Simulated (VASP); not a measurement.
Here is a VASP 6.6.1 calculation.

The input POSCAR:

```
WS
1.0
    0.0000000000      2.9594703353      2.9594703353
    2.9594703353      0.0000000000      2.9594703353
    2.9594703353      2.9594703353      0.0000000000
W S
1 1
Direct
    0.0000000000      0.0000000000      0.0000000000
    0.2500000000      0.2500000000      0.2500000000
```

File INCAR.step1:

```
SYSTEM = WS
PREC = Accurate ; ENCUT = 600
ISMEAR = 0 ; SIGMA = 0.1
LREAL = .FALSE. ; LASPH = .TRUE.
NELM = 150 ; ISPIN = 2
MAGMOM = 3.03 -0.32 ; LMAXMIX = 4
LDAU = .TRUE. ; LDAUTYPE = 2
LDAUL = 2 -1 ; LDAUU = 6.2 0
LDAUJ = 0 0 ; GGA = PE
ALGO = Normal ; EDIFF = 1E-4
LWAVE = .TRUE. ; LCHARG = .FALSE.
KPAR = 4
```

The input INCAR.step2:

```
SYSTEM = WS
PREC = Accurate ; ENCUT = 600
EDIFF = 1E-6 ; ISMEAR = 0
SIGMA = 0.1 ; LREAL = .FALSE.
LASPH = .TRUE. ; NELM = 150
ALGO = Normal ; ISIF = 3
LWAVE = .FALSE. ; LCHARG = .FALSE.
ISPIN = 2 ; MAGMOM = 3.03 -0.32
LORBIT = 11 ; LMAXMIX = 4
LDAU = .TRUE. ; LDAUTYPE = 2
LDAUL = 2 -1 ; LDAUU = 6.2 0
LDAUJ = 0 0 ; LDAUPRINT = 1
METAGGA = R2SCAN ; LMIXTAU = .TRUE.
IBRION = 2 ; NSW = 100
EDIFFG = -0.01 ; ISTART = 1
KPAR = 4
```

The input KPOINTS:

```
Automatic mesh
0
G
  12 12 12
  0 0 0
```

Potentials or basis: VASP PAW PBE potentials, release 64 (W_sv, S).

The run is started by

```sh
$ cat potpaw_PBE.64/W_sv/POTCAR potpaw_PBE.64/S/POTCAR > POTCAR
$ cp INCAR.step1 INCAR
$ mpirun -np 4 vasp_std > vasp.out
$ cp INCAR.step2 INCAR
$ mpirun -np 4 vasp_std > vasp.out
```

(1) What does it give for the band gap on the k mesh?

(2) What does it give for the relaxed volume?

Answers

(1) zero (filled and empty bands overlap).

(2) 25.29 Å³/atom.

Caveat: the PAW data sets were made with another functional, which shifts forces and pressure a little; spin-orbit coupling is left out, which moves the levels of the heavy elements.

Time and hardware: the r2SCAN+U cell relaxation behind this (2 atoms in its input) took 18 min of wall time on 4 MPI ranks of virtual AMD Turin. The host was shared with other jobs, which can slow a run.
